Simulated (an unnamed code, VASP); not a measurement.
**One calculation of MoSe2, two programs**

INCAR

```
  PREC = Accurate
  ENCUT = 400
  EDIFF = 1E-6
  ISMEAR = 0
  SIGMA = 0.02
  LREAL = False
  LASPH = True
  NELM = 120
  ALGO = Normal
  ISIF = 2
  LWAVE = False
  LCHARG = True
  LDIPOL = True
  IDIPOL = 3
  DIPOL = 0.5 0.5 0.500
  GGA = PE
  IVDW = 12
  LELF = True
  LVHAR = True
  LVACPOTAV = True
  NBANDS = 20
  GGA_COMPAT = False
  NELMDL = -8
```

Contents of KPOINTS:

```
Automatic mesh
0
Gamma
  9 9 1
```

POSCAR

```
MoSe2
1.0
    3.1950000000      0.0000000000      0.0000000000
   -1.5975000000      2.7669511651      0.0000000000
    0.0000000000      0.0000000000     32.6832869434
Se Mo
2 1
Direct
    0.3333333333      0.6666666667      0.4496264475
    0.3333333333      0.6666666667      0.5503507108
    0.0000000000      0.0000000000      0.4999876645
```

Input for the unnamed code:

```yaml
crystal:
  lattice:
    - [3.195, 0.0, 0.0]
    - [-1.5975, 2.7669511651, 0.0]
    - [0.0, 0.0, 32.6832869434]
  atoms:
    - { symbol: Se, position: [0.3333333333, 0.6666666667, 0.4496264475] }
    - { symbol: Mo, position: [0.0, 0.0, 0.4999876645] }
    - { symbol: Se, position: [0.3333333333, 0.6666666667, 0.5503507108] }
  periodic: [true, true, false]
basis:
  ecutwfc: 420
kpoints:
  mp_grid: { grid: [9, 9, 1] }
hamiltonian:
  xc: pbe
  pseudopotentials: { kind: paw, paw: { folder: soft_1 } }
  dispersion: d3bj
scf:
  occupations: { method: gaussian, width: 0.02 }
output:
  forces: true
  stress: true
  eigenvalues: true
```

Alike in both runs: task single point; functional PBE; dispersion D3(BJ); k mesh 9 × 9 × 1; occupations gaussian, width 0.02 eV; no spin polarisation.

```csv
,VASP,unnamed code
version,VASP 6.6.1,unnamed code
potentials or method,"VASP PAW PBE potentials, release 64 (Se, Mo_sv), cutoff 400 eV","scalar-relativistic, plane waves, PAW"
valence electrons in the cell,26,46
```

The unnamed code gave:

| Quantity | Value |
| --- | --- |
| gap on the k mesh at the Fermi level (eV) | 1.74 |
| least direct gap on the mesh (eV) | 1.77 |
| rms of the force components (eV/Å) | 0.523 |

Q: Estimate VASP's values.

A: gap on the k mesh at the Fermi level (eV): 1.74; least direct gap on the mesh (eV): 1.77; rms of the force components (eV/Å): 0.547.

VASP's potentials hold 26 valence electrons a cell and the unnamed code's 46, so a difference there can come from the potentials and not from the codes. The unnamed code's warnings: structure snapped to symmetry.

Cost of the runs:

- unnamed code: 10 s of wall time on 2 threads of an Arm Neoverse N1, started by `dft run input.yaml --threads 2 --pin off --max-ram 6144MiB --backend cpu --events-out ev --progress --plain --runs-dir out`.

Each time is that of a single run on a host shared with other jobs, which can slow it. A run may also have computed things that aren't shown. The unnamed code was a development build. These times show the scale of the cost.
